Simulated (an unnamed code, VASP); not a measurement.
CeSb in VASP and in the unnamed code

File POSCAR:

```
CeSb
1.0
    0.0000000000      3.1285900000      3.1285900000
    3.1285900000      0.0000000000      3.1285900000
    3.1285900000      3.1285900000      0.0000000000
Ce Sb
1 1
Direct
    0.0000000000      0.0000000000      0.0000000000
    0.5000000000      0.5000000000      0.5000000000
```

The input INCAR.step1:

```
ALGO = Normal
EDIFF = 1E-5
ENCUT = 800
GGA = PE
GGA_COMPAT = F
ISMEAR = -1
LASPH = T
LCHARG = F
LMAXMIX = 6
LREAL = F
LWAVE = T
NBANDS = 16
NELM = 200
PREC = Accurate
SIGMA = 0.0341
```

INCAR.step2

```
ALGO = Normal
EDIFF = 1E-6
ENCUT = 800
GGA_COMPAT = F
ISIF = 2
ISMEAR = -1
ISTART = 1
LASPH = T
LCHARG = F
LMAXMIX = 6
LMIXTAU = T
LREAL = F
LWAVE = F
METAGGA = R2SCAN
NBANDS = 16
NELM = 200
PREC = Accurate
SIGMA = 0.0341
```

KPOINTS

```
k-points
0
Gamma
  7 7 7
```

Input for the unnamed code:

```yaml
crystal:
  lattice:
    - [0.0, 3.12859, 3.12859]
    - [3.12859, 0.0, 3.12859]
    - [3.12859, 3.12859, 0.0]
  atoms:
    - { symbol: Ce, position: [0.0, 0.0, 0.0] }
    - { symbol: Sb, position: [0.5, 0.5, 0.5] }
kpoints:
  mp_grid: { grid: [7, 7, 7], shift: [0, 0, 0] }
  band_path:
    path:
      - [0.0, 0.0, 0.0]
      - [0.5, 0.0, 0.5]
      - [0.625, 0.25, 0.625]
      - [0.375, 0.375, 0.75]
      - [0.0, 0.0, 0.0]
      - [0.5, 0.5, 0.5]
      - [0.5, 0.25, 0.75]
      - [0.5, 0.0, 0.5]
    npoints: 8
magnetization:
  spin_polarized: false
scf:
  occupations: { method: fermi_dirac, width: 0.0341 }
  lower_state_search: "off"
  max_iter: 200
hamiltonian:
  pseudopotentials: { kind: paw }
  xc: r2scan
basis:
  ecutwfc: 500
  fft_grid_basis: typed
output:
  forces: true
  stress: true
  eigenvalues: true
  bader: true
  populations: true
  elf: true
  write_potential: true
  volumetric_format: npy
  dos:
    e_range: [-12, 8]
    de: 0.05
    projected: { site_lists: { Ce: [Ce], Sb: [Sb] } }
checkpoint:
  read: saved_state
```

Alike in both runs: task single point; functional r2SCAN; k mesh 7 × 7 × 7; occupations fermi-dirac, width 0.0341 eV; no spin polarisation.

|  | VASP | unnamed code |
| --- | --- | --- |
| version | VASP 6.6.1 | unnamed code |
| potentials or method | VASP PAW PBE potentials, release 64 (Ce, Sb) | PAW plane waves |
| plane-wave cutoff (eV) | 800 | 500 |
| valence electrons in the cell | 17 | 27 |

VASP gave:

* pressure (GPa): 2.5

Estimate the unnamed code's values.

pressure (GPa): 2.6.

VASP's potentials were made for PBE, not for r2SCAN. VASP's potentials hold 17 valence electrons a cell and the unnamed code's 27, so a difference there can come from the potentials and not from the codes.

Spin-orbit coupling is off throughout.
